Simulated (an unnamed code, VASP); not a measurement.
One calculation of PbS, two programs

```
Pb S
1.0
     0.00000    2.98723    2.98723
     2.98723    0.00000    2.98723
     2.98723    2.98723    0.00000
Pb S
1 1
Direct
  0.00000 0.00000 0.00000
  0.50000 0.50000 0.50000
```

Alike in both runs: task single point; functional HSE06; k mesh 6 × 6 × 6; no spin polarisation.

|  | VASP | unnamed code |
| --- | --- | --- |
| version | VASP 6.6.1 | unnamed code |
| potentials or method | VASP PAW PBE potentials, release 64 (Pb_d, S) | plane waves, PAW |
| plane-wave cutoff (eV) | 520 | 420 |
| occupations | gaussian, width 0.01 eV | fixed |
| valence electrons in the cell | 20 | 20 |

The unnamed code gave:

```
gap on the k mesh at the Fermi level (eV) : 0.88
pressure (GPa)                            : -0.2
```

What did VASP give for the same quantities?

gap on the k mesh at the Fermi level (eV): 0.88; pressure (GPa): -0.3.

The unnamed code's warnings: stress exchange threshold loose, stress scf threshold loose.

Neither program's run includes spin-orbit coupling.

Time and hardware:

- unnamed code: 110 s of wall time on 2 threads of an Arm Neoverse N1, started by `dft run input.yaml --threads 2 --pin off --max-ram 2211MiB --backend cpu --events-out ev --progress --plain --runs-dir out`.

Each time is that of a single run on a host shared with other jobs, which can slow it. A run may also have computed things that aren't shown. The unnamed code was a development build.
